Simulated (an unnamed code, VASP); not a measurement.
# AlGa3N4 in VASP and in the unnamed code

```
CELL_PARAMETERS angstrom
4.47169 0.00000 0.00000
0.00000 4.47169 0.00000
0.00000 0.00000 4.47169
ATOMIC_POSITIONS crystal
Al 0.00000 0.00000 0.00000
Ga 0.50000 0.50000 0.01677
Ga 0.50000 0.00000 0.50000
Ga 0.00000 0.50000 0.50000
N 0.75571 0.75571 0.24429
N 0.75571 0.24429 0.75571
N 0.24429 0.75571 0.75571
N 0.24429 0.24429 0.24429
```

Alike in both runs: task single point; functional LDA; k mesh 6 × 6 × 6; occupations gaussian, width 0.05 eV; no spin polarisation.

|  | VASP | unnamed code |
| --- | --- | --- |
| version | VASP 6.6.1 | unnamed code |
| potentials or method | VASP PAW LDA potentials, release 64 (Al, Ga_d, N) | scalar-relativistic, plane waves, PAW |
| plane-wave cutoff (eV) | 520 | 420 |
| valence electrons in the cell | 62 | 62 |

|  | VASP | unnamed code | unnamed code less VASP |
| --- | --- | --- | --- |
| gap on the k mesh at the Fermi level (eV) | 2.31 | 2.30 | -0.014 |
| least direct gap on the mesh (eV) | 2.31 | 2.30 | -0.014 |
| pressure (GPa) | -4.7 | -5.6 | -0.90 |
| traceless stress, the component that is largest in VASP (GPa) | 0.97 | 0.92 | -0.052 |
| rms of the force components (eV/Å) | 0.311 | 0.307 | -0.0031 |

LDA's correlation is that of Perdew and Zunger in VASP and of Perdew and Wang (1992) in the unnamed code. Atom by atom the forces differ by 0.012 eV/Å (rms over components).

Time and hardware:

- unnamed code: 16 s of wall time on 2 threads of an AMD EPYC 7R43 (Zen 3), started by `dft run input.yaml --threads 2 --pin off --max-ram 5120MiB --backend cpu --events-out ev --progress --plain --runs-dir out`.

Each run was timed once on a host shared with other jobs, which can slow it. A time includes anything else that the run computed. The unnamed code was a development build. These times show the scale of the cost.
